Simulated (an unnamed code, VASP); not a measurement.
# Mg3Te in VASP and in the unnamed code

```
Te Mg
1.0
    -2.13936    2.13936    5.28249
     2.13936   -2.13936    5.28249
     2.13936    2.13936   -5.28249
Te Mg
1 3
Direct
  0.00000 0.00000 0.00000
  0.25000 0.75000 0.50000
  0.75000 0.25000 0.50000
  0.50000 0.50000 0.00000
```

Alike in both runs: task relaxation of cell and atoms; functional PBEsol; dispersion D4; k mesh 9 × 9 × 9; occupations fermi-dirac, width 0.05 eV; no spin polarisation.

|  | VASP | unnamed code |
| --- | --- | --- |
| version | VASP 6.6.1 | unnamed code |
| potentials or method | VASP PAW PBE potentials, release 64 (Te, Mg) | unnamed-code PAW |
| plane-wave cutoff (eV) | 600 | 420 |
| valence electrons in the cell | 12 | 46 |

```csv
,VASP,unnamed code,unnamed code less VASP
"gap on the k mesh at the Fermi level, each at its own relaxed structure (eV)",none,none,-
relaxed volume (Å³/atom),22.79,22.81,+0.016
relaxed length of the cell vector where the two differ most in proportion (Å),5.868,5.869,+0.0007
```

VASP's potentials were made for PBE, not for PBEsol. A gap of «none» marks a metal or a gap that the smearing closes. VASP's potentials hold 12 valence electrons a cell and the unnamed code's 46, so a difference there can come from the potentials and not from the codes.

Spin-orbit coupling is off throughout. Noted on the unnamed code's run: the plane-wave basis is chosen anew once the cell has moved, so the energies of steps on either side of that aren't comparable.

Time and hardware:

- unnamed code: 18 s of wall time on 2 threads of an Intel Xeon 6975P-C (Granite Rapids), started by `dft run input.yaml --threads 2 --pin off --max-ram 5632MiB --backend cpu --events-out ev --progress --plain --runs-dir out`.

Each time is that of a single run on a host shared with other jobs, which can slow it. The unnamed code's time covers its whole relaxation, of 6 steps. The unnamed code was a development build. These times show the scale of the cost.
